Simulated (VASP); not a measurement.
Input of a VASP 6.6.1 run:

Contents of INCAR:

```
ALGO     = Normal         # electronic algorithm
EDIFF    = 1E-7           # SCF threshold, eV
EDIFFG   = -0.01          # ionic threshold
ENCUT    = 500            # plane-wave cutoff, eV
GGA_COMPAT= False        
IBRION   = 2              # ionic algorithm
ISIF     = 3              # what is computed and relaxed
ISMEAR   = 0              # smearing method
LASPH    = True           # aspherical terms in the spheres
LCHARG   = False          # write CHGCAR
LREAL    = False          # projectors in reciprocal space
LWAVE    = False          # write WAVECAR
NELM     = 120            # most SCF steps
NELMIN   = 4            
NSW      = 60             # ionic steps
PREC     = Accurate       # precision mode
SIGMA    = 0.05           # smearing width, eV
```

Contents of KPOINTS:

```
k-points
0
Gamma
  6 6 6
```

Contents of POSCAR:

```
Sn
1.0
    0.0000000000      3.2350000000      3.2350000000
    3.2350000000      0.0000000000      3.2350000000
    3.2350000000      3.2350000000      0.0000000000
Sn
2
Direct
    0.0000000000      0.0000000000      0.0000000000
    0.2500000000      0.2500000000      0.2500000000
```

Potentials or basis: VASP PAW LDA potentials, release 64 (Sn_d).

Run with:

```console
$ cat potpaw_LDA.64/Sn_d/POTCAR > POTCAR
$ mpirun -np 1 vasp_std > vasp.out
```

Problem. Estimate the band gap on the k mesh.

Solution. Zero (bands 14 and 15 overlap by 0.18 eV).

Problem. Predict the relaxed volume.

Solution. 34.00 Å³/atom.

Problem. Predict the relaxed cell.

Solution. a = 4.581 Å, b = 4.581 Å, c = 4.581 Å, α = 60.00°, β = 60.00°, γ = 60.00°.

Problem. Estimate the space group after relaxing (to 0.1 Å).

Solution. Fd-3m (No. 227).

Final structure:
```xyz
2
Lattice="0.0000 3.2395 3.2395 3.2395 0.0000 3.2395 3.2395 3.2395 0.0000" Properties=species:S:1:pos:R:3 pbc="T T T"
Sn    0.0000    0.0000    0.0000
Sn    1.6197    1.6197    1.6197
```

Caveat: spin-orbit coupling is left out, which moves the levels of the heavy elements.

Run time: the LDA cell relaxation behind this (2 atoms in its input) took 20 s of wall time on one MPI rank of Intel Xeon (Emerald Rapids). The host was shared with other jobs, which can slow a run.
